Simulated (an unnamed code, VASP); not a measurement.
# Two plane-wave programs on MnO

The input INCAR:

```
PREC = Accurate ; ENCUT = 520
EDIFF = 1E-6 ; ISMEAR = -1
SIGMA = 0.05 ; LREAL = F
LASPH = T ; NELM = 150
ALGO = Normal ; ISIF = 2
LWAVE = F ; LCHARG = F
ISPIN = 2 ; MAGMOM = 4 0
LORBIT = 11 ; LMAXMIX = 4
GGA = PE ; IVDW = 12
NBANDS = 20
```

Contents of KPOINTS:

```
regular mesh
0
Gamma
  10 10 10
```

POSCAR

```
MnO
1.0
    0.0000000000      2.2675248097      2.2675248097
    2.2675248097      0.0000000000      2.2675248097
    2.2675248097      2.2675248097      0.0000000000
Mn O
1 1
Direct
    0.0000000000      0.0000000000      0.0000000000
    0.5000000000      0.5000000000      0.5000000000
```

File input.yaml:

```yaml
crystal:
  lattice:
    - [0.0, 2.2675248097, 2.2675248097]
    - [2.2675248097, 0.0, 2.2675248097]
    - [2.2675248097, 2.2675248097, 0.0]
  atoms:
    - { symbol: Mn, position: [0.0, 0.0, 0.0], spin: 4.0 }
    - { symbol: O, position: [0.5, 0.5, 0.5] }
hamiltonian:
  xc: pbe
  pseudopotentials: { kind: paw }
  dispersion: d3bj
magnetization:
  spin_polarized: true
kpoints:
  mp_grid: { grid: [10, 10, 10] }
scf:
  occupations: { method: fermi_dirac, width: 0.05 }
output:
  forces: true
  stress: true
  eigenvalues: true
```

Alike in both runs: task single point; functional PBE; dispersion D3(BJ); k mesh 10 × 10 × 10; occupations fermi-dirac, width 0.05 eV; collinear spin.

|  | VASP | unnamed code |
| --- | --- | --- |
| version | VASP 6.6.1 | unnamed code |
| potentials or method | VASP PAW PBE potentials, release 64 (Mn_pv, O) | unnamed-code PAW |
| plane-wave cutoff (eV) | 520 | 420 |
| valence electrons in the cell | 19 | 21 |

|  | VASP | unnamed code | unnamed code less VASP |
| --- | --- | --- | --- |
| gap on the k mesh at the Fermi level (eV) | none | none | - |
| pressure (GPa) | -10.2 | -10.3 | -0.06 |
| net moment per atom (μB) | 2.45 | 2.45 | 0.000 |
| size of the moment on the site where the two differ most (μB) | 4.42 | 4.17 | -0.257 |

Site moments also hang on the region over which each program counts them. A gap of «none» marks a metal or a gap that the smearing closes. VASP's potentials hold 19 valence electrons a cell and the unnamed code's 21, so a difference there can come from the potentials and not from the codes.

Cost of the runs:

- unnamed code: 2 s of wall time on 2 threads of an AMD EPYC 7B13 (Zen 3), started by `dft run input.yaml --threads 2 --pin off --max-ram 5120MiB --backend cpu --events-out ev --progress --plain --runs-dir out`.

Each run was timed once on a shared host, so it is rough. A time includes anything else that the run computed. The unnamed code was a development build. These times show the scale of the cost.
